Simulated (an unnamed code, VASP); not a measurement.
# SiW6: VASP beside the unnamed code

INCAR

```
PREC = Accurate ; ENCUT = 520
EDIFF = 1E-6 ; ISMEAR = 0
SIGMA = 0.1 ; LREAL = F
LASPH = T ; NELM = 100
ALGO = Normal ; ISIF = 2
LWAVE = F ; LCHARG = F
LDIPOL = T ; IDIPOL = 3
DIPOL = 0.5 0.5 0.318 ; GGA = PE
IVDW = 12 ; NBANDS = 53
```

KPOINTS

```
regular mesh
0
Gamma
  6 6 1
```

The input POSCAR:

```
SiW6
1.0
    4.4682526257      0.0000000000      0.0000000000
   -2.2341263128      3.8696202844      0.0000000000
    0.0000000000      0.0000000000     21.6259061357
W Si
6 1
Direct
    0.6666666667      0.3333333333      0.1849633479
    0.3333333333      0.6666666667      0.2271386095
    0.0000000000      0.0000000000      0.2693138710
    0.6666666667      0.3333333333      0.3085097946
    0.3333333333      0.6666666667      0.3483008428
    0.0000000000      0.0000000000      0.3849968683
    0.0000000000      0.4444444444      0.5005989607
```

Input for the unnamed code:

```yaml
crystal:
  lattice:
    - [4.4682526257, 0.0, 0.0]
    - [-2.2341263128, 3.8696202844, 0.0]
    - [0.0, 0.0, 21.6259061357]
  atoms:
    - { symbol: W, position: [0.6666666667, 0.3333333333, 0.1849633479] }
    - { symbol: W, position: [0.3333333333, 0.6666666667, 0.2271386095] }
    - { symbol: W, position: [0.0, 0.0, 0.269313871] }
    - { symbol: W, position: [0.6666666667, 0.3333333333, 0.3085097946] }
    - { symbol: W, position: [0.3333333333, 0.6666666667, 0.3483008428] }
    - { symbol: W, position: [0.0, 0.0, 0.3849968683] }
    - { symbol: Si, position: [0.0, 0.4444444444, 0.5005989607] }
basis:
  ecutwfc: 420
kpoints:
  mp_grid: { grid: [6, 6, 1] }
hamiltonian:
  xc: pbe
  pseudopotentials: { kind: paw, paw: { folder: soft_1 } }
  dispersion: d3bj
scf:
  occupations: { method: gaussian, width: 0.1 }
output:
  forces: true
  eigenvalues: true
efield:
  axis: 3
  dipole_correction: true
  ramp_width: 0.04
```

Alike in both runs: task single point; functional PBE; dispersion D3(BJ); k mesh 6 × 6 × 1; occupations gaussian, width 0.1 eV; no spin polarisation.

|  | VASP | unnamed code |
| --- | --- | --- |
| version | VASP 6.6.1 | unnamed code |
| potentials or method | VASP PAW PBE potentials, release 64 (W_sv, Si) | scalar-relativistic, plane waves, PAW |
| plane-wave cutoff (eV) | 520 | 420 |
| valence electrons in the cell | 88 | 88 |

|  | VASP | unnamed code | unnamed code less VASP |
| --- | --- | --- | --- |
| gap on the k mesh at the Fermi level (eV) | none | none | - |
| rms of the force components (eV/Å) | 0.904 | 0.894 | -0.0092 |

Atom by atom the forces differ by 0.021 eV/Å (rms over components). A gap of «none» marks a metal or a gap that the smearing closes.

Spin-orbit coupling is off throughout.

Cost of the runs:

|  | VASP | unnamed code |
| --- | --- | --- |
| wall time | not given | 13 s |
| run on | 1 core | 1 thread |
| processor | Intel Xeon 6975P-C (Granite Rapids) | AMD EPYC 9R45 (Zen 5) |
| launch command | `mpirun -np 1 vasp_std > vasp.out` | `dft run input.yaml --threads 1 --pin off --max-ram 3072MiB --backend cpu --events-out ev --progress --plain --runs-dir out` |

Each run was timed once on a host shared with other jobs, which can slow it. A run may also have computed things that aren't shown. The unnamed code was a development build. These times show the scale of the cost.
